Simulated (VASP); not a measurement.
## N: single point with LDA

N:

```xyz
1
Lattice="14.0000 0.0000 0.0000 0.0000 14.4000 0.0000 0.0000 0.0000 14.8000" Properties=species:S:1:pos:R:3 pbc="T T T"
N     7.0000    7.2000    7.4000
```

- Program: VASP 6.6.1
- Task: single point
- Functional: LDA
- Potentials or basis: VASP PAW LDA potentials, release 64 (N)
- Cutoff: 520 eV
- k mesh: 1 × 1 × 1
- Occupations: fermi-dirac, width 0.01 eV
- Spin: collinear spin, ferromagnetic start
- Starting moments: [3.0] μB
- Dipole correction: no
- Further INCAR settings: ALGO = Normal; EDIFF = 1e-06; NBANDS = 12; ISYM = 0

```json
{"Pressure": "0.0 GPa", "Band gap on the k mesh": "3.88 eV", "Net moment": "3.00 μB per cell", "Site moments": "N +1.93 μB", "Valence electrons inside the program's atomic spheres": "N 3.24"}
```

Levels at points of the mesh, in eV from the valence-band top:
Spin up:
```csv
k point,band 1,band 2,band 3,band 4,band 5,band 6,band 7,band 8,band 9
"(0.00, 0.00, 0.00)",-11.23,0.00,0.00,0.00,8.11,8.68,8.90,8.94,8.97
```
Spin down:
| k point | band 1 | band 2 | band 3 | band 4 |
| --- | --- | --- | --- | --- |
| (0.00, 0.00, 0.00) | -7.05 | 3.88 | 3.88 | 3.88 |

Wall time 6.4 min on 1 thread of Intel(R) Xeon(R) Processor (Emerald Rapids), on a shared host, peak memory 1.5 GiB.
